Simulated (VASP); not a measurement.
A run of VASP 6.6.1:

INCAR

```
SYSTEM = Mg3S2
PREC = Accurate
ENCUT = 600
EDIFF = 1E-6
ISMEAR = 0
SIGMA = 0.2
LREAL = .False.
LASPH = .True.
NELM = 120
ALGO = Normal
ISIF = 2
LWAVE = .False.
LCHARG = .True.
GGA = PE
LELF = .True.
LVHAR = .True.
NBANDS = 29
GGA_COMPAT = .False.
```

Contents of KPOINTS:

```
regular mesh
0
Gamma
  3 3 3
  0 0 0
```

The input POSCAR:

```
Mg3S2
1.0
    0.0000000000      5.3466076161      5.3466076161
    5.3466076161      0.0000000000      5.3466076161
    5.3466076161      5.3466076161      0.0000000000
Mg S
6 4
Direct
    0.2502120105      0.7497879895      0.7497879895
    0.7497879895      0.2502120105      0.2502120105
    0.7497879895      0.2502120105      0.7497879895
    0.2502120105      0.7497879895      0.2502120105
    0.7497879895      0.7497879895      0.2502120105
    0.2502120105      0.2502120105      0.7497879895
    0.8643867719      0.8643867719      0.8643867719
    0.8643867719      0.8643867719      0.4068396842
    0.8643867719      0.4068396842      0.8643867719
    0.4068396842      0.8643867719      0.8643867719
```

Potentials or basis: VASP PAW PBE potentials, release 64 (Mg, S).

Launch:

```sh
$ cat potpaw_PBE.64/Mg/POTCAR potpaw_PBE.64/S/POTCAR > POTCAR
$ mpirun -np 1 vasp_std > vasp.out
```

Hardware: 1 thread of Intel Xeon 8481C, with other jobs on the host.

Question: Estimate the wall time of this run.

Answer: Wall time 54 s on 1 thread of Intel Xeon 8481C, with other jobs on the host, peak memory 0.49 GiB. Counts: scf iterations 16, k points 4.
